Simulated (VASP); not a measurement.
# GaP (F-43m) in VASP: single point with PBE

Aim: the single point of GaP with PBE.

Everything below comes from runs of VASP 6.6.1. Logs are shortened: lines on timing, memory, paths and dates and some standing lists are left out, and cuts for length are marked.

### Step 1. The cell of the first run

It takes space group F-43m (No. 216, cubic). Conventional cell: a = 5.451 Å, b = 5.451 Å, c = 5.451 Å, α = 90.00°, β = 90.00°, γ = 90.00°. Ga (site symmetry -43m) has 4 P at 2.36 Å within 3.1 Å. Within 3.1 Å of P (site symmetry -43m) lie 4 Ga at 2.36 Å.

### Step 2. Single point, PBE

INCAR reads:

```
SYSTEM = GaP
PREC     = Accurate       ! precision mode
ENCUT    = 570            ! plane-wave cutoff, eV
EDIFF    = 1E-6           ! SCF threshold, eV
ISMEAR   = 0              ! smearing method
SIGMA    = 0.05           ! smearing width, eV
LREAL    = Auto         
LASPH    = .True.         ! aspherical terms in the spheres
NELM     = 120            ! most SCF steps
ALGO     = Normal         ! electronic algorithm
ISIF     = 2              ! what is computed and relaxed
LWAVE    = .False.        ! write WAVECAR
LCHARG   = .False.        ! write CHGCAR
GGA      = PE             ! functional
NBANDS   = 276            ! bands
GGA_COMPAT= .False.
```

KPOINTS reads:

```
regular mesh
0
Gamma
  1 1 1
  0 0 0
```

POSCAR reads:

```
GaP
1.0
    0.0000000000      8.1757500000      8.1757500000
    8.1757500000      0.0000000000      8.1757500000
    8.1757500000      8.1757500000      0.0000000000
Ga P
27 27
Direct
    0.0000000000      0.0000000000      0.0000000000
    0.0000000000      0.0000000000      0.3333330000
    0.0000000000      0.0000000000      0.6666670000
    0.0000000000      0.3333330000      0.0000000000
    0.0000000000      0.3333330000      0.3333330000
    0.0000000000      0.3333330000      0.6666670000
    0.0000000000      0.6666670000      0.0000000000
    0.0000000000      0.6666670000      0.3333330000
    0.0000000000      0.6666670000      0.6666670000
    0.3333330000      0.0000000000      0.0000000000
    0.3333330000      0.0000000000      0.3333330000
    0.3333330000      0.0000000000      0.6666670000
    0.3333330000      0.3333330000      0.0000000000
    0.3333330000      0.3333330000      0.3333330000
    0.3333330000      0.3333330000      0.6666670000
    0.3333330000      0.6666670000      0.0000000000
    0.3333330000      0.6666670000      0.3333330000
    0.3333330000      0.6666670000      0.6666670000
    0.6666670000      0.0000000000      0.0000000000
    0.6666670000      0.0000000000      0.3333330000
    0.6666670000      0.0000000000      0.6666670000
    0.6666670000      0.3333330000      0.0000000000
    0.6666670000      0.3333330000      0.3333330000
    0.6666670000      0.3333330000      0.6666670000
    0.6666670000      0.6666670000      0.0000000000
    0.6666670000      0.6666670000      0.3333330000
    0.6666670000      0.6666670000      0.6666670000
    0.0833330000      0.0833330000      0.0833330000
    0.0833330000      0.0833330000      0.4166670000
    0.0833330000      0.0833330000      0.7500000000
    0.0833330000      0.4166670000      0.0833330000
    0.0833330000      0.4166670000      0.4166670000
    0.0833330000      0.4166670000      0.7500000000
    0.0833330000      0.7500000000      0.0833330000
    0.0833330000      0.7500000000      0.4166670000
    0.0833330000      0.7500000000      0.7500000000
    0.4166670000      0.0833330000      0.0833330000
    0.4166670000      0.0833330000      0.4166670000
    0.4166670000      0.0833330000      0.7500000000
    0.4166670000      0.4166670000      0.0833330000
    0.4166670000      0.4166670000      0.4166670000
    0.4166670000      0.4166670000      0.7500000000
    0.4166670000      0.7500000000      0.0833330000
    0.4166670000      0.7500000000      0.4166670000
    0.4166670000      0.7500000000      0.7500000000
    0.7500000000      0.0833330000      0.0833330000
    0.7500000000      0.0833330000      0.4166670000
    0.7500000000      0.0833330000      0.7500000000
    0.7500000000      0.4166670000      0.0833330000
    0.7500000000      0.4166670000      0.4166670000
    0.7500000000      0.4166670000      0.7500000000
    0.7500000000      0.7500000000      0.0833330000
    0.7500000000      0.7500000000      0.4166670000
    0.7500000000      0.7500000000      0.7500000000
```

Potentials or basis: VASP PAW PBE potentials, release 64 (Ga_d, P).

Started as:

```
cat potpaw_PBE.64/Ga_d/POTCAR potpaw_PBE.64/P/POTCAR > POTCAR
mpirun -np 8 vasp_gam > vasp.out
```

OUTCAR:

```text
SYSTEM = GaP
   PREC = Accurate
   ENCUT = 570
   EDIFF = 1E-6
   ISMEAR = 0
   LREAL = Auto
   LASPH = .True.
   NELM = 120
   ISIF = 2
   GGA = PE

 ion  position               nearest neighbor table
   1  0.000  0.000  0.000-  28 2.36  30 2.36  34 2.36  46 2.36
   2  0.000  0.000  0.333-  28 2.36  29 2.36  35 2.36  47 2.36
   3  0.000  0.000  0.667-  30 2.36  29 2.36  36 2.36  48 2.36
   4  0.000  0.333  0.000-  28 2.36  31 2.36  33 2.36  49 2.36
   5  0.000  0.333  0.333-  29 2.36  31 2.36  50 2.36  32 2.36
   6  0.000  0.333  0.667-  30 2.36  32 2.36  33 2.36  51 2.36
[... 46 lines left out ...]
  53  0.750  0.750  0.417-   8 2.36  20 2.36  26 2.36  27 2.36
  54  0.750  0.750  0.750-  27 2.36  21 2.36  25 2.36   9 2.36

  LATTYP: Found a face centered cubic cell.
 ALAT       =    16.3515000000

  Lattice vectors:

 A1 = (   0.0000000000,   8.1757500000,   8.1757500000)
 A2 = (   8.1757500000,   0.0000000000,   8.1757500000)
 A3 = (   8.1757500000,   8.1757500000,   0.0000000000)

Analysis of symmetry for initial positions (statically):
=====================================================================
 Subroutine PRICEL returns following result:

  LATTYP: Found a face centered cubic cell.
 ALAT       =     5.4504945495

  Lattice vectors:

 A1 = (   0.0000000000,   2.7252472748,   2.7252472748)
 A2 = (   2.7252472748,   0.0000000000,   2.7252472748)
 A3 = (   2.7252472748,   2.7252472748,   0.0000000000)

  27 primitive cells build up your supercell.

 Routine SETGRP: Setting up the symmetry group for a
 face centered cubic supercell.

 Subroutine GETGRP returns: Found 24 space group operations
 (whereof 24 operations were pure point group operations)
 out of a pool of 48 trial point group operations.

The static configuration has the point symmetry T_d .

Analysis of symmetry for dynamics (positions and initial velocities):
=====================================================================
 Subroutine PRICEL returns following result:

  LATTYP: Found a face centered cubic cell.
 ALAT       =     5.4504945495

  Lattice vectors:

 A1 = (   0.0000000000,   2.7252472748,   2.7252472748)
 A2 = (   2.7252472748,   0.0000000000,   2.7252472748)
 A3 = (   2.7252472748,   2.7252472748,   0.0000000000)

  27 primitive cells build up your supercell.

 Routine SETGRP: Setting up the symmetry group for a
 face centered cubic supercell.

 Subroutine GETGRP returns: Found 24 space group operations
 (whereof 24 operations were pure point group operations)
 out of a pool of 48 trial point group operations.

The dynamic configuration has the point symmetry T_d .

 Subroutine INISYM returns: Found 24 space group operations
 (whereof 24 operations are pure point group operations),
 and found    27 'primitive' translations

----------------------------------------------------------------------------------------

                                     Primitive cell

  volume of cell :      40.4807

  direct lattice vectors                    reciprocal lattice vectors
     0.000000000  2.725247275  2.725247275    -0.183469590  0.183469590  0.183469590
     2.725247275  0.000000000  2.725247275     0.183469590 -0.183469590  0.183469590
     2.725247275  2.725247275  0.000000000     0.183469590  0.183469590 -0.183469590

  length of vectors
     3.854081657  3.854081657  3.854081657     0.317778651  0.317778651  0.317778651

  position of ions in fractional coordinates (direct lattice)
     0.000000000  0.000000000  0.000000000
     0.249999250  0.249999250  0.249999250

  ion indices of the primitive-cell ions
   primitive index   ion index
                 1           1
                 2          28

----------------------------------------------------------------------------------------

 KPOINTS: regular mesh

Automatic generation of k-mesh.
 Grid dimensions read from file:
 generate k-points for:    1    1    1

 Generating k-lattice:

  Cartesian coordinates                     Fractional coordinates (reciprocal lattice)
    -0.061156469  0.061156469  0.061156469     1.000000000  0.000000000  0.000000000
     0.061156469 -0.061156469  0.061156469     0.000000000  1.000000000  0.000000000
     0.061156469  0.061156469 -0.061156469     0.000000000  0.000000000  1.000000000

  Length of vectors
     0.105926111  0.105926111  0.105926111

  Shift w.r.t. Gamma in fractional coordinates (k-lattice)
     0.000000000  0.000000000  0.000000000

 Subroutine IBZKPT returns following result:
 ===========================================

 Found      1 irreducible k-points:

 Following reciprocal coordinates:
            Coordinates               Weight
  0.000000  0.000000  0.000000      1.000000
   k-points           NKPTS =      1   k-points in BZ     NKDIM =      1   number of bands    NBANDS=    280
   number of dos      NEDOS =    301   number of ions     NIONS =     54
   total plane-waves  NPLWV = 729000
   dimension x,y,z NGX =    90 NGY =   90 NGZ =   90
   dimension x,y,z NGXF=   180 NGYF=  180 NGZF=  180
   ions per type =              27  27
   NGX,Y,Z   is equivalent  to a cutoff of  12.94, 12.94, 12.94 a.u.
   NGXF,Y,Z  is equivalent  to a cutoff of  25.88, 25.88, 25.88 a.u.
 SYSTEM =  GaP
   PREC   = accura    normal or accurate (medium, high low for compatibility)
   ISTART =      0    job   : 0-new  1-cont  2-samecut
   ICHARG =      2    charge: 1-file 2-atom 10-const
   ISPIN  =      1    spin polarized calculation?
   LNONCOLLINEAR =      F non collinear calculations
   LSORBIT =      F    spin-orbit coupling
   LASPH  =      T    aspherical Exc in radial PAW
   ENCUT  =  570.0 eV  41.89 Ry    6.47 a.u.  22.51 22.51 22.51*2*pi/ulx,y,z
   NELM   =    120;   NELMIN=  2; NELMDL= -5     # of ELM steps
   EDIFF  = 0.1E-05   stopping-criterion for ELM
   LREAL  =      T    real-space projection
   EDIFFG = 0.1E-04   stopping-criterion for IOM
   NSW    =      0    number of steps for IOM
   IBRION =     -1    ionic relax: 0-MD 1-quasi-New 2-CG
   NFREE  =      0    steps in history (QN), initial steepest desc. (CG)
   ISIF   =      2    stress and relaxation
   ISYM   =      2    0-nonsym 1-usesym 2-fastsym
   POTIM  = 0.5000    time-step for ionic-motion
   TEBEG  =    0.0;   TEEND  =   0.0 temperature during run
   PSTRESS=    0.0 pullay stress
   NELECT =     486.0000    total number of electrons
   NUPDOWN=      -1.0000    fix difference up-down
   EMIN   =  10.00;   EMAX   =-10.00  energy-range for DOS
   EFERMI =   0.00;   METHOD = LEGACY
   ISMEAR =     0;   SIGMA  =   0.05  broadening in eV -4-tet -1-fermi 0-gaus
   EFERMI_NEDOS =   21; number of points for ismear=-14 and -15
   IALGO  =     38    algorithm
   IMIX   =      4    mixing-type and parameters
     AMIX     =   0.40;   BMIX     =  1.00
     AMIX_MAG =   1.60;   BMIX_MAG =  1.00
  volume/ion in A,a.u.               =      20.24       136.59
  Fermi-wavevector in a.u.,A,eV,Ry     =   1.249538  2.361284 21.243377  1.561344
  Thomas-Fermi vector in A             =   2.383574
   LORBIT       =      0    0 simple, 1 ext, 2 COOP (PROOUT), +10 PAW based schemes
   GGA     = PE    functional components
   LHFCALC =     F    Hartree Fock is set to
   AEXX    =    0.0000 exact exchange contribution
   IVDW    =     0    specifies the selected vdW correction
   LEPSILON=     F    determine dielectric tensor
   LRPA    =     F    only Hartree local field effects (RPA)
 non-spin polarized calculation
 Gauss-broadening in eV      SIGMA  =   0.05
  energy-cutoff  :      570.00
  volume of cell :     1092.98
 maximum number of plane-waves:     16912
 NGX is ok and might be reduce to    90

 number of electron     485.9999691 magnetization

 Free energy of the ion-electron system (eV)
  ---------------------------------------------------
  ext. energy  EPLUGINS =         0.00000000
  ---------------------------------------------------
  free energy    TOTEN  =      -232.63082800 eV

  energy without entropy =     -232.63082800  energy(sigma->0) =     -232.63082800

 E-fermi :   5.0634     XC(G=0):  -9.7701

 val. band max:        4.7775329670   @ k =   0.0000   0.0000   0.0000
 cond. band min:       6.4725303000   @ k =   0.0000   0.0000   0.0000
 fundamental gap:      1.6949973330
 Fermi energy:         5.0634053673

 k-point     1 :       0.0000    0.0000    0.0000
  band No.  band energies     occupation
      1      -9.9874      2.00000
      2      -9.9874      2.00000
      3      -9.9874      2.00000
      4      -9.9874      2.00000
      5      -9.9874      2.00000
      6      -9.9874      2.00000
[... 247 lines left out ...]
    254       6.6280      0.00000
    255       6.6280      0.00000
 [bands above 255 left out]

------------------------ aborting loop because EDIFF is reached ----------------------------------------

  FORCE on cell =-STRESS in cart. coord.  units (eV):
  Direction    XX          YY          ZZ          XY          YZ          ZX
  --------------------------------------------------------------------------------------
  -------------------------------------------------------------------------------------
  Total       27.7110570     27.7110570     27.7110570      0.0000000     -0.0000000      0.0000000
  in kB       40.6210243     40.6210243     40.6210243      0.0000000     -0.0000000      0.0000000
  external PRESSURE =      40.6210243 kB  Pullay stress =       0.0000000 kB

 VOLUME and BASIS-vectors are now :
 -----------------------------------------------------------------------------
  energy-cutoff  :      570.00
  volume of cell :     1092.98
      direct lattice vectors                 reciprocal lattice vectors
     0.000000000  8.175750000  8.175750000    -0.061156469  0.061156469  0.061156469
     8.175750000  0.000000000  8.175750000     0.061156469 -0.061156469  0.061156469
     8.175750000  8.175750000  0.000000000     0.061156469  0.061156469 -0.061156469

 POSITION                                       TOTAL-FORCE (eV/Angst)
 -----------------------------------------------------------------------------------
      0.00000      0.00000      0.00000        -0.000000     -0.000000     -0.000000
      2.72525      2.72525      0.00000         0.000000      0.000000     -0.000000
      5.45050      5.45050      0.00000         0.000000      0.000000     -0.000000
      2.72525      0.00000      2.72525         0.000000     -0.000000     -0.000000
      5.45049      2.72525      2.72525        -0.000000      0.000000     -0.000000
      8.17575      5.45050      2.72525         0.000000      0.000000     -0.000000
[... 46 lines left out ...]
      9.53838      9.53838     12.26363         0.000000      0.000000      0.000000
     12.26363     12.26363     12.26363         0.000000      0.000000      0.000000
 -----------------------------------------------------------------------------------
    total drift:                                0.000008      0.000008      0.000007

  FREE ENERGIE OF THE ION-ELECTRON SYSTEM (eV)
  ---------------------------------------------------
  free  energy   TOTEN  =      -232.6308280029 eV

  energy  without entropy=     -232.6308280029  energy(sigma->0) =     -232.63082800
```

It took 4.6 min on 8 MPI ranks of Intel Xeon Platinum 8259CL at 2.50GHz (Skylake/Cascade Lake), shared host; peak memory 0.43 GiB.

Results:

- Free energy: -232.6308 eV
- Pressure: 4.1 GPa
- Band gap on the k mesh: 1.70 eV

Caveat: the k points lie up to 0.67 Å⁻¹ apart; an odd mesh through Γ misses points on the zone boundary, where band edges can lie.
